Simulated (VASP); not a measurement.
# Sn (Fd-3m) in VASP: relaxation of cell and atoms with PBEsol

Aim: the relaxation of cell and atoms of Sn with PBEsol.

Everything below comes from runs of VASP 6.6.1. Logs are shortened: lines on timing, memory, paths and dates and some standing lists are left out, and cuts for length are marked.

**1. The cell of the first run**

The structure is cubic, space group Fd-3m (No. 227). Conventional cell: a = 6.470 Å, b = 6.470 Å, c = 6.470 Å, α = 90.00°, β = 90.00°, γ = 90.00°. Within 3.7 Å of Sn (site symmetry -43m) lie 4 Sn at 2.80 Å.

This isn't the form of Sn at room conditions, which is tetragonal (white tin).

**2. Relaxation of cell and atoms, PBEsol, target pressure 20 GPa, at which the enthalpy is minimised**

INCAR reads:

```
SYSTEM = Sn
  PREC = Accurate
  ENCUT = 500
  EDIFF = 1E-7
  ISMEAR = 0
  SIGMA = 0.05
  LREAL = .False.
  LASPH = .True.
  NELM = 120
  ALGO = Normal
  ISIF = 3
  LWAVE = .False.
  LCHARG = .False.
  GGA = PS
  IBRION = 2
  NSW = 80
  EDIFFG = -0.01
  PSTRESS = 200.0
  GGA_COMPAT = .False.
  NELMIN = 4
```

KPOINTS reads:

```
regular mesh
0
Gamma
  6 6 6
  0 0 0
```

POSCAR reads:

```
Sn
1.0
    0.0000000000      3.2350000000      3.2350000000
    3.2350000000      0.0000000000      3.2350000000
    3.2350000000      3.2350000000      0.0000000000
Sn
2
Direct
    0.0000000000      0.0000000000      0.0000000000
    0.2500000000      0.2500000000      0.2500000000
```

Potentials or basis: VASP PAW PBE potentials, release 64 (Sn_d).

Command:

```console
$ cat potpaw_PBE.64/Sn_d/POTCAR > POTCAR
$ mpirun -np 1 vasp_std > vasp.out
```

OUTCAR:

```text
SYSTEM = Sn
   PREC = Accurate
   ENCUT = 500
   EDIFF = 1E-7
   ISMEAR = 0
   LREAL = .False.
   LASPH = .True.
   NELM = 120
   ISIF = 3
   GGA = PS
   IBRION = 2
   NSW = 80
   EDIFFG = -0.01
   PSTRESS = 200.0
   NELMIN = 4

 ion  position               nearest neighbor table
   1  0.000  0.000  0.000-   2 2.80   2 2.80   2 2.80   2 2.80
   2  0.250  0.250  0.250-   1 2.80   1 2.80   1 2.80   1 2.80

  LATTYP: Found a face centered cubic cell.
 ALAT       =     6.4700000000

  Lattice vectors:

 A1 = (   0.0000000000,   3.2350000000,   3.2350000000)
 A2 = (   3.2350000000,   0.0000000000,   3.2350000000)
 A3 = (   3.2350000000,   3.2350000000,   0.0000000000)

Analysis of symmetry for initial positions (statically):
=====================================================================
 Subroutine PRICEL returns:
 Original cell was already a primitive cell.

 Routine SETGRP: Setting up the symmetry group for a
 face centered cubic supercell.

 Subroutine GETGRP returns: Found 48 space group operations
 (whereof 24 operations were pure point group operations)
 out of a pool of 48 trial point group operations.

The static configuration has the point symmetry T_d .
 The point group associated with its full space group is O_h .

Analysis of symmetry for dynamics (positions and initial velocities):
=====================================================================
 Subroutine PRICEL returns:
 Original cell was already a primitive cell.

 Routine SETGRP: Setting up the symmetry group for a
 face centered cubic supercell.

 Subroutine GETGRP returns: Found 48 space group operations
 (whereof 24 operations were pure point group operations)
 out of a pool of 48 trial point group operations.

The dynamic configuration has the point symmetry T_d .
 The point group associated with its full space group is O_h .

 Subroutine INISYM returns: Found 48 space group operations
 (whereof 24 operations are pure point group operations),
 and found     1 'primitive' translations

----------------------------------------------------------------------------------------

                                     Primitive cell

  volume of cell :      67.7100

  direct lattice vectors                    reciprocal lattice vectors
     0.000000000  3.235000000  3.235000000    -0.154559505  0.154559505  0.154559505
     3.235000000  0.000000000  3.235000000     0.154559505 -0.154559505  0.154559505
     3.235000000  3.235000000  0.000000000     0.154559505  0.154559505 -0.154559505

  length of vectors
     4.574980874  4.574980874  4.574980874     0.267704916  0.267704916  0.267704916

  position of ions in fractional coordinates (direct lattice)
     0.000000000  0.000000000  0.000000000
     0.250000000  0.250000000  0.250000000

  ion indices of the primitive-cell ions
   primitive index   ion index
                 1           1
                 2           2

----------------------------------------------------------------------------------------

 KPOINTS: regular mesh

Automatic generation of k-mesh.
 Grid dimensions read from file:
 generate k-points for:    6    6    6

 Generating k-lattice:

  Cartesian coordinates                     Fractional coordinates (reciprocal lattice)
    -0.025759918  0.025759918  0.025759918     0.166666667  0.000000000  0.000000000
     0.025759918 -0.025759918  0.025759918     0.000000000  0.166666667  0.000000000
     0.025759918  0.025759918 -0.025759918     0.000000000  0.000000000  0.166666667

  Length of vectors
     0.044617486  0.044617486  0.044617486

  Shift w.r.t. Gamma in fractional coordinates (k-lattice)
     0.000000000  0.000000000  0.000000000

 Subroutine IBZKPT returns following result:
 ===========================================

 Found     16 irreducible k-points:

 Following reciprocal coordinates:
            Coordinates               Weight
  0.000000  0.000000  0.000000      1.000000
  0.166667  0.000000  0.000000      8.000000
  0.333333  0.000000  0.000000      8.000000
  0.500000  0.000000  0.000000      4.000000
  0.166667  0.166667  0.000000      6.000000
  0.333333  0.166667  0.000000     24.000000
[... 8 lines left out ...]
 -0.333333  0.333333  0.166667     24.000000
 -0.333333  0.500000  0.166667     12.000000
   k-points           NKPTS =     16   k-points in BZ     NKDIM =     16   number of bands    NBANDS=     18
   number of dos      NEDOS =    301   number of ions     NIONS =      2
   total plane-waves  NPLWV =  46656
   dimension x,y,z NGX =    36 NGY =   36 NGZ =   36
   dimension x,y,z NGXF=    72 NGYF=   72 NGZF=   72
   ions per type =               2
   NGX,Y,Z   is equivalent  to a cutoff of  13.08, 13.08, 13.08 a.u.
   NGXF,Y,Z  is equivalent  to a cutoff of  26.16, 26.16, 26.16 a.u.
 SYSTEM =  Sn
   PREC   = accura    normal or accurate (medium, high low for compatibility)
   ISTART =      0    job   : 0-new  1-cont  2-samecut
   ICHARG =      2    charge: 1-file 2-atom 10-const
   ISPIN  =      1    spin polarized calculation?
   LNONCOLLINEAR =      F non collinear calculations
   LSORBIT =      F    spin-orbit coupling
   LASPH  =      T    aspherical Exc in radial PAW
   ENCUT  =  500.0 eV  36.75 Ry    6.06 a.u.   8.34  8.34  8.34*2*pi/ulx,y,z
   NELM   =    120;   NELMIN=  4; NELMDL= -5     # of ELM steps
   EDIFF  = 0.1E-06   stopping-criterion for ELM
   LREAL  =      F    real-space projection
   EDIFFG = -.1E-01   stopping-criterion for IOM
   NSW    =     80    number of steps for IOM
   IBRION =      2    ionic relax: 0-MD 1-quasi-New 2-CG
   NFREE  =      1    steps in history (QN), initial steepest desc. (CG)
   ISIF   =      3    stress and relaxation
   ISYM   =      2    0-nonsym 1-usesym 2-fastsym
   POTIM  = 0.5000    time-step for ionic-motion
   TEBEG  =    0.0;   TEEND  =   0.0 temperature during run
   PSTRESS=  200.0 pullay stress
   NELECT =      28.0000    total number of electrons
   NUPDOWN=      -1.0000    fix difference up-down
   EMIN   =  10.00;   EMAX   =-10.00  energy-range for DOS
   EFERMI =   0.00;   METHOD = LEGACY
   ISMEAR =     0;   SIGMA  =   0.05  broadening in eV -4-tet -1-fermi 0-gaus
   EFERMI_NEDOS =   21; number of points for ismear=-14 and -15
   IALGO  =     38    algorithm
   IMIX   =      4    mixing-type and parameters
     AMIX     =   0.40;   BMIX     =  1.00
     AMIX_MAG =   1.60;   BMIX_MAG =  1.00
  volume/ion in A,a.u.               =      33.86       228.46
  Fermi-wavevector in a.u.,A,eV,Ry     =   1.219672  2.304847 20.240040  1.487601
  Thomas-Fermi vector in A             =   2.354916
   LORBIT       =      0    0 simple, 1 ext, 2 COOP (PROOUT), +10 PAW based schemes
   GGA     = PS    functional components
   LHFCALC =     F    Hartree Fock is set to
   AEXX    =    0.0000 exact exchange contribution
   IVDW    =     0    specifies the selected vdW correction
   LEPSILON=     F    determine dielectric tensor
   LRPA    =     F    only Hartree local field effects (RPA)
 conjugate gradient relaxation of ions
 non-spin polarized calculation
 Gauss-broadening in eV      SIGMA  =   0.05
  energy-cutoff  :      500.00
  volume of cell :       67.71
 maximum number of plane-waves:      1759
 NGX is ok and might be reduce to    36

--------------------------------------- Ionic step        1  -------------------------------------------

 number of electron      28.0000007 magnetization

 Free energy of the ion-electron system (eV)
  ---------------------------------------------------
  ext. energy  EPLUGINS =         0.00000000
  ---------------------------------------------------
  free energy    TOTEN  =        -8.41995009 eV

  energy without entropy =       -8.41942732  energy(sigma->0) =       -8.41968871

 E-fermi :   5.5460     XC(G=0):  -9.1008

 val. band max:        5.2267513712   @ k =   0.1667   0.0000   0.0000
 cond. band min:       5.5460189896   @ k =   0.5000   0.0000   0.0000
 fundamental gap:      0.3192676185
 Fermi energy:         5.5460126081

 k-point     1 :       0.0000    0.0000    0.0000
  band No.  band energies     occupation
      1     -16.0231      2.00000
      2     -16.0231      2.00000
      3     -16.0231      2.00000
      4     -15.9615      2.00000
      5     -15.9615      2.00000
      6     -15.6421      2.00000
[... 10 lines left out ...]
     17       7.7401      0.00000
     18       7.7401      0.00000
[... 799 lines left out ...]
  FREE ENERGIE OF THE ION-ELECTRON SYSTEM (eV)
  ---------------------------------------------------
  free  energy   TOTEN  =        -7.7233872917 eV

  energy  without entropy=       -7.7233783843  energy(sigma->0) =       -7.72338284

  enthalpy is  TOTEN    =        -0.9133259555 eV   P V=        6.8100613362

--------------------------------------- Ionic step        5  -------------------------------------------

 number of electron      27.9999998 magnetization

 Free energy of the ion-electron system (eV)
  ---------------------------------------------------
  ext. energy  EPLUGINS =         0.00000000
  ---------------------------------------------------
  free energy    TOTEN  =        -7.65718416 eV

  energy without entropy =       -7.65716352  energy(sigma->0) =       -7.65717384

 E-fermi :   8.5477     XC(G=0): -10.1384

 val. band max:        8.4519353145   @ k =   0.0000   0.0000   0.0000
 cond. band min:       8.6513677714   @ k =   0.3333   0.3333   0.0000
 fundamental gap:      0.1994324569
 Fermi energy:         8.5477200184

 k-point     1 :       0.0000    0.0000    0.0000
  band No.  band energies     occupation
      1     -13.9378      2.00000
      2     -13.9378      2.00000
      3     -13.9378      2.00000
      4     -13.8385      2.00000
      5     -13.8385      2.00000
      6     -13.2699      2.00000
[... 10 lines left out ...]
     17      10.4722      0.00000
     18      10.4722      0.00000
[... 335 lines left out ...]
 POSITION                                       TOTAL-FORCE (eV/Angst)
 -----------------------------------------------------------------------------------
      0.00000      0.00000      0.00000        -0.000000     -0.000000     -0.000000
      1.50007      1.50007      1.50007         0.000000      0.000000      0.000000
 -----------------------------------------------------------------------------------
    total drift:                                0.000000      0.000000      0.000000

  FREE ENERGIE OF THE ION-ELECTRON SYSTEM (eV)
  ---------------------------------------------------
  free  energy   TOTEN  =        -7.6571841640 eV

  energy  without entropy=       -7.6571635184  energy(sigma->0) =       -7.65717384

  enthalpy is  TOTEN    =        -0.9154352040 eV   P V=        6.7417489600

 reached required accuracy - stopping structural energy minimisation
```

Wall time 52 s (1 thread of Intel Xeon 8481C, shared host); peak memory 0.22 GiB.

What came out:

* Free energy: -7.6572 eV
* Relaxed volume: 27.00 Å³/atom
* Relaxed cell: a = 4.243 Å, b = 4.243 Å, c = 4.243 Å, α = 60.00°, β = 60.00°, γ = 60.00°
* Space group after relaxing (to 0.1 Å): Fd-3m (No. 227)
* Energy change on relaxing (the run minimises the enthalpy): +381.4 meV/atom
* Ionic steps: 5
* Pressure after relaxing: 20.0 GPa

Step by step:
```
step  energy change (eV)  largest force (eV/Å)  pressure (GPa)  volume (Å³)
   1              0.0000                0.0000            1.46        67.71
   2              7.4441                0.0000          131.64        36.12
   3              0.5905                0.0000           16.70        55.51
   4              0.6966                0.0000           18.76        54.55
   5              0.7628                0.0000           20.01        54.01
```

Final structure:
```
Sn
1.0
     0.00000    3.00014    3.00014
     3.00014    0.00000    3.00014
     3.00014    3.00014    0.00000
Sn
2
Direct
  0.00000 0.00000 0.00000
  0.25000 0.25000 0.25000
```

Levels at points of the mesh, in eV from the Fermi level:
| k point | band 11 | band 12 | band 13 | band 14 | band 15 | band 16 | band 17 | band 18 |
| --- | --- | --- | --- | --- | --- | --- | --- | --- |
| (0.00, 0.00, 0.00) | -12.66 | -0.10 | -0.10 | -0.10 | 0.85 | 1.92 | 1.92 | 1.92 |
| (0.50, 0.00, 0.00) | -10.47 | -7.69 | -1.74 | -1.74 | 0.29 | 3.04 | 3.04 | 4.99 |
| (0.50, 0.50, 0.00) | -8.70 | -8.70 | -3.56 | -3.56 | 0.19 | 0.19 | 9.07 | 9.07 |

Caveat: the cell is relaxed towards a set pressure, so the run minimises the enthalpy, not the energy; the volume moved by over 15 % at a fixed basis, so the end points are rough; the PAW data sets were made with another functional, which shifts forces and pressure a little; spin-orbit coupling is left out, which moves the levels of the heavy elements.
